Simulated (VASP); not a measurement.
# WSe2 in VASP: single point with r2SCAN+rVV10

Aim: the single point of WSe2 with r2SCAN+rVV10.

All numbers are computed with VASP 6.6.1; they aren't measurements. Logs are shortened: lines on timing, memory, paths and dates and some standing lists are left out, and cuts for length are marked.

### 1 The cell of the first run

The cell holds a slab with vacuum, 3 atoms: a = 3.275 Å, b = 3.275 Å, c = 26.140 Å, α = 90.00°, β = 90.00°, γ = 120.00°.

### 2 Single point, r2SCAN+rVV10

The input, POSCAR:

```
WSe2
1.0
    3.2751291549      0.0000000000      0.0000000000
   -1.6375645775      2.8363450489      0.0000000000
    0.0000000000      0.0000000000     26.1400000000
Se W
2 1
Direct
    0.6666666667      0.3333333333      0.2934742657
    0.6666666667      0.3333333333      0.4214603821
    0.3333333333      0.6666666667      0.3574882145
```

The input, INCAR.step1:

```
SYSTEM = WSe2
PREC = Accurate
ENCUT = 440
ISMEAR = 0
SIGMA = 0.04
LREAL = .FALSE.
LASPH = .TRUE.
NELM = 120
LDIPOL = .TRUE.
IDIPOL = 3
DIPOL = 0.5 0.5 0.357
NBANDS = 20
GGA = PE
ALGO = Normal
EDIFF = 1E-5
LWAVE = .TRUE.
LCHARG = .FALSE.
GGA_COMPAT = .FALSE.
NELMDL = -8
```

The input, INCAR.step2:

```
SYSTEM = WSe2
PREC = Accurate
ENCUT = 440
EDIFF = 1E-6
ISMEAR = 0
SIGMA = 0.04
LREAL = .FALSE.
LASPH = .TRUE.
NELM = 120
ALGO = Normal
ISIF = 2
LWAVE = .FALSE.
LCHARG = .FALSE.
LDIPOL = .TRUE.
IDIPOL = 3
DIPOL = 0.5 0.5 0.357
METAGGA = R2SCAN
LMIXTAU = .TRUE.
LUSE_VDW = .TRUE.
IVDW_NL = 2
BPARAM = 11.95
CPARAM = 0.0093
NBANDS = 20
ISTART = 1
GGA_COMPAT = .FALSE.
```

The input, KPOINTS:

```
regular mesh
0
G
  12 12 1
  0 0 0
```

Potentials or basis: VASP PAW PBE potentials, release 64 (Se, W_sv).

Started as:

```sh
$ cat potpaw_PBE.64/Se/POTCAR potpaw_PBE.64/W_sv/POTCAR > POTCAR
$ cp INCAR.step1 INCAR
$ mpirun -np 1 vasp_std > vasp.out
$ cp INCAR.step2 INCAR
$ mpirun -np 1 vasp_std > vasp.out
```

OUTCAR:

```text
SYSTEM = WSe2
   PREC = Accurate
   ENCUT = 440
   EDIFF = 1E-6
   ISMEAR = 0
   LREAL = .FALSE.
   LASPH = .TRUE.
   NELM = 120
   ISIF = 2
   METAGGA = R2SCAN
   IVDW_NL = 2
   BPARAM = 11.95
   ISTART = 1

 ion  position               nearest neighbor table
   1  0.667  0.333  0.293-   3 2.52   3 2.52   3 2.52
   2  0.667  0.333  0.421-   3 2.52   3 2.52   3 2.52
   3  0.333  0.667  0.357-   2 2.52   2 2.52   2 2.52   1 2.52   1 2.52   1 2.52

  LATTYP: Found a hexagonal cell.
 ALAT       =     3.2751291549
 C/A-ratio  =     7.9813646313

  Lattice vectors:

 A1 = (   3.2751291549,   0.0000000000,   0.0000000000)
 A2 = (  -1.6375645775,   2.8363450489,   0.0000000000)
 A3 = (   0.0000000000,   0.0000000000,  26.1400000000)

Analysis of symmetry for initial positions (statically):
=====================================================================
 Subroutine PRICEL returns:
 Original cell was already a primitive cell.

 Routine SETGRP: Setting up the symmetry group for a
 hexagonal supercell.

 Subroutine GETGRP returns: Found  6 space group operations
 (whereof  6 operations were pure point group operations)
 out of a pool of 24 trial point group operations.

The static configuration has the point symmetry C_3v.

Analysis of symmetry for dynamics (positions and initial velocities):
=====================================================================
 Subroutine PRICEL returns:
 Original cell was already a primitive cell.

 Routine SETGRP: Setting up the symmetry group for a
 hexagonal supercell.

 Subroutine GETGRP returns: Found  6 space group operations
 (whereof  6 operations were pure point group operations)
 out of a pool of 24 trial point group operations.

The dynamic configuration has the point symmetry C_3v.

 Subroutine INISYM returns: Found  6 space group operations
 (whereof  6 operations are pure point group operations),
 and found     1 'primitive' translations

----------------------------------------------------------------------------------------

                                     Primitive cell

  volume of cell :     242.8248

  direct lattice vectors                    reciprocal lattice vectors
     3.275129155  0.000000000  0.000000000     0.305331470  0.176283207  0.000000000
    -1.637564578  2.836345049  0.000000000     0.000000000  0.352566413  0.000000000
     0.000000000  0.000000000 26.140000000     0.000000000  0.000000000  0.038255547

  length of vectors
     3.275129155  3.275129155 26.140000000     0.352566413  0.352566413  0.038255547

  position of ions in fractional coordinates (direct lattice)
     0.666666667  0.333333333  0.293474266
     0.666666667  0.333333333  0.421460382
     0.333333333  0.666666667  0.357488215

  ion indices of the primitive-cell ions
   primitive index   ion index
                 1           1
                 2           2
                 3           3

----------------------------------------------------------------------------------------

 KPOINTS: regular mesh

Automatic generation of k-mesh.
 Grid dimensions read from file:
 generate k-points for:   12   12    1

 Generating k-lattice:

  Cartesian coordinates                     Fractional coordinates (reciprocal lattice)
     0.025444289  0.014690267  0.000000000     0.083333333  0.000000000  0.000000000
     0.000000000  0.029380534  0.000000000     0.000000000  0.083333333  0.000000000
     0.000000000  0.000000000  0.038255547     0.000000000  0.000000000  1.000000000

  Length of vectors
     0.029380534  0.029380534  0.038255547

  Shift w.r.t. Gamma in fractional coordinates (k-lattice)
     0.000000000  0.000000000  0.000000000

 Subroutine IBZKPT returns following result:
 ===========================================

 Found     19 irreducible k-points:

 Following reciprocal coordinates:
            Coordinates               Weight
  0.000000  0.000000  0.000000      1.000000
  0.083333 -0.000000  0.000000      6.000000
  0.166667 -0.000000  0.000000      6.000000
  0.250000 -0.000000  0.000000      6.000000
  0.333333 -0.000000  0.000000      6.000000
  0.416667 -0.000000  0.000000      6.000000
[... 11 lines left out ...]
  0.333333  0.250000  0.000000     12.000000
  0.333333  0.333333  0.000000      2.000000
   k-points           NKPTS =     19   k-points in BZ     NKDIM =     19   number of bands    NBANDS=     20
   number of dos      NEDOS =    301   number of ions     NIONS =      3
   total plane-waves  NPLWV = 103680
   dimension x,y,z NGX =    24 NGY =   24 NGZ =  180
   dimension x,y,z NGXF=    48 NGYF=   48 NGZF=  360
   ions per type =               2   1
   NGX,Y,Z   is equivalent  to a cutoff of  12.18, 12.18, 11.45 a.u.
   NGXF,Y,Z  is equivalent  to a cutoff of  24.36, 24.36, 22.90 a.u.
 SYSTEM =  WSe2
   PREC   = accura    normal or accurate (medium, high low for compatibility)
   ISTART =      1    job   : 0-new  1-cont  2-samecut
   ICHARG =      0    charge: 1-file 2-atom 10-const
   ISPIN  =      1    spin polarized calculation?
   LNONCOLLINEAR =      F non collinear calculations
   LSORBIT =      F    spin-orbit coupling
   LASPH  =      T    aspherical Exc in radial PAW
   ENCUT  =  440.0 eV  32.34 Ry    5.69 a.u.   5.60  5.60 44.71*2*pi/ulx,y,z
   NELM   =    120;   NELMIN=  2; NELMDL=  0     # of ELM steps
   EDIFF  = 0.1E-05   stopping-criterion for ELM
   LREAL  =      F    real-space projection
   EDIFFG = 0.1E-04   stopping-criterion for IOM
   NSW    =      0    number of steps for IOM
   IBRION =     -1    ionic relax: 0-MD 1-quasi-New 2-CG
   NFREE  =      0    steps in history (QN), initial steepest desc. (CG)
   ISIF   =      2    stress and relaxation
   ISYM   =      2    0-nonsym 1-usesym 2-fastsym
   POTIM  = 0.5000    time-step for ionic-motion
   TEBEG  =    0.0;   TEEND  =   0.0 temperature during run
   PSTRESS=    0.0 pullay stress
   NELECT =      26.0000    total number of electrons
   NUPDOWN=      -1.0000    fix difference up-down
   EMIN   =  10.00;   EMAX   =-10.00  energy-range for DOS
   EFERMI =   0.00;   METHOD = LEGACY
   ISMEAR =     0;   SIGMA  =   0.04  broadening in eV -4-tet -1-fermi 0-gaus
   EFERMI_NEDOS =   21; number of points for ismear=-14 and -15
   IALGO  =     38    algorithm
   IMIX   =      4    mixing-type and parameters
     AMIX     =   0.40;   BMIX     =  1.00
     AMIX_MAG =   1.60;   BMIX_MAG =  1.00
  volume/ion in A,a.u.               =      80.94       546.22
  Fermi-wavevector in a.u.,A,eV,Ry     =   0.777383  1.469040  8.222327  0.604324
  Thomas-Fermi vector in A             =   1.880058
   LORBIT       =      0    0 simple, 1 ext, 2 COOP (PROOUT), +10 PAW based schemes
   METAGGA = R2SCAN    functional components
   LHFCALC =     F    Hartree Fock is set to
   AEXX    =    0.0000 exact exchange contribution
   IVDW_NL    =     2    kernel type
   BPARAM     =11.9500
   IVDW    =     0    specifies the selected vdW correction
   LEPSILON=     F    determine dielectric tensor
   LRPA    =     F    only Hartree local field effects (RPA)
 non-spin polarized calculation
 Gauss-broadening in eV      SIGMA  =   0.04
  energy-cutoff  :      440.00
  volume of cell :      242.82
 maximum number of plane-waves:      5140
 NGX is ok and might be reduce to    24
   NGX = 11   NGY = 11   NGZ = 89

 number of electron      25.9999996 magnetization

 dipolmoment           0.000000      0.000000      0.000042 electrons x Angstroem

 Free energy of the ion-electron system (eV)
  ---------------------------------------------------
  ext. energy  EPLUGINS =         0.00000000
  ---------------------------------------------------
  free energy    TOTEN  =       -81.05664455 eV

  energy without entropy =      -81.05664455  energy(sigma->0) =      -81.05664455

 E-fermi :  -2.3709     XC(G=0):  -3.1442

 val. band max:       -2.5371341996   @ k =   0.3333   0.3333   0.0000
 cond. band min:      -0.7380140283   @ k =   0.3333   0.3333   0.0000
 fundamental gap:      1.7991201713
 Fermi energy:        -2.3708723356

 k-point     1 :       0.0000    0.0000    0.0000
  band No.  band energies     occupation
      1     -78.4843      2.00000
      2     -42.0933      2.00000
      3     -41.9497      2.00000
      4     -41.9497      2.00000
      5     -18.0585      2.00000
      6     -16.6972      2.00000
[... 12 lines left out ...]
     19       2.7165      0.00000
     20       2.9205      0.00000

 k-point     2 :       0.0833   -0.0000    0.0000
  band No.  band energies     occupation
      1     -78.4835      2.00000
      2     -42.0898      2.00000
      3     -41.9677      2.00000
      4     -41.9539      2.00000
      5     -17.9463      2.00000
      6     -16.6414      2.00000
[... 12 lines left out ...]
     19       2.8538      0.00000
     20       3.0972      0.00000

 k-point     3 :       0.1667   -0.0000    0.0000
  band No.  band energies     occupation
      1     -78.4812      2.00000
      2     -42.0803      2.00000
      3     -42.0164      2.00000
      4     -41.9653      2.00000
      5     -17.6246      2.00000
      6     -16.4819      2.00000
[... 12 lines left out ...]
     19       3.2497      0.00000
     20       3.5148      0.00000

 k-point     4 :       0.2500   -0.0000    0.0000
  band No.  band energies     occupation
      1     -78.4780      2.00000
      2     -42.0823      2.00000
      3     -42.0672      2.00000
      4     -41.9809      2.00000
      5     -17.1402      2.00000
      6     -16.2442      2.00000
[... 314 lines left out ...]
 k-point    18 :       0.3333    0.2500    0.0000
  band No.  band energies     occupation
      1     -78.4704      2.00000
      2     -42.1666      2.00000
      3     -42.0877      2.00000
      4     -42.0362      2.00000
      5     -15.6790      2.00000
      6     -15.5352      2.00000
[... 12 lines left out ...]
     19       5.0112      0.00000
     20       6.4532      0.00000

 k-point    19 :       0.3333    0.3333    0.0000
  band No.  band energies     occupation
      1     -78.4700      2.00000
      2     -42.1459      2.00000
      3     -42.1194      2.00000
      4     -42.0344      2.00000
      5     -15.5826      2.00000
      6     -15.4844      2.00000
[... 12 lines left out ...]
     19       4.3231      0.00000
     20       6.7253      0.00000

------------------------ aborting loop because EDIFF is reached ----------------------------------------

 vacuum level on the upper side and lower side of the slab       (xc-potential included)         0.014         0.014

  FORCE on cell =-STRESS in cart. coord.  units (eV):
  Direction    XX          YY          ZZ          XY          YZ          ZX
  --------------------------------------------------------------------------------------
  -------------------------------------------------------------------------------------
  Total        0.9422854      0.9422854      0.2746572     -0.0000000      0.0000000      0.0000000
  in kB        6.2172736      6.2172736      1.8122098     -0.0000000      0.0000000      0.0000000
  external PRESSURE =       4.7489190 kB  Pullay stress =       0.0000000 kB

 VOLUME and BASIS-vectors are now :
 -----------------------------------------------------------------------------
  energy-cutoff  :      440.00
  volume of cell :      242.82
      direct lattice vectors                 reciprocal lattice vectors
     3.275129155  0.000000000  0.000000000     0.305331470  0.176283207  0.000000000
    -1.637564578  2.836345049  0.000000000     0.000000000  0.352566413  0.000000000
     0.000000000  0.000000000 26.140000000     0.000000000  0.000000000  0.038255547

 POSITION                                       TOTAL-FORCE (eV/Angst)
 -----------------------------------------------------------------------------------
      1.63756      0.94545      7.67142        -0.000000     -0.000000     -0.082328
      1.63756      0.94545     11.01697        -0.000000      0.000000      0.099061
     -0.00000      1.89090      9.34474         0.000000     -0.000000     -0.016733
 -----------------------------------------------------------------------------------
    total drift:                               -0.000000     -0.000000      0.000589

  FREE ENERGIE OF THE ION-ELECTRON SYSTEM (eV)
  ---------------------------------------------------
  free  energy   TOTEN  =       -81.0566445541 eV

  energy  without entropy=      -81.0566445541  energy(sigma->0) =      -81.05664455

 vacuum level on the upper side and lower side of the slab         2.786         2.786
```

Run time: 6.1 min. Hardware: 1 thread of Intel Xeon 8481C, shared host; peak memory 0.74 GiB.

What came out:

* Free energy: -81.0566 eV
* Largest force: 0.099 eV/Å
* Band gap on the k mesh: 1.80 eV

Forces in eV/Å, atoms in the order of the input:
```
Se   0.000  0.000 -0.082
Se   0.000  0.000  0.099
W    0.000  0.000 -0.017
```

Levels at points of the mesh, in eV from the valence-band top:
```
           k point  band 9  band 10  band 11  band 12  band 13  band 14  band 15  band 16  band 17  band 18
(0.00, 0.00, 0.00)   -2.48    -2.38    -1.28    -1.28    -0.40     3.20     3.20     3.36     3.36     4.89
(0.50, 0.00, 0.00)   -4.43    -3.17    -2.34    -1.08    -0.99     2.66     3.01     4.09     4.72     4.87
```

Caveat: the PAW data sets were made with another functional, which shifts forces and pressure a little; spin-orbit coupling is left out, which moves the levels of the heavy elements.
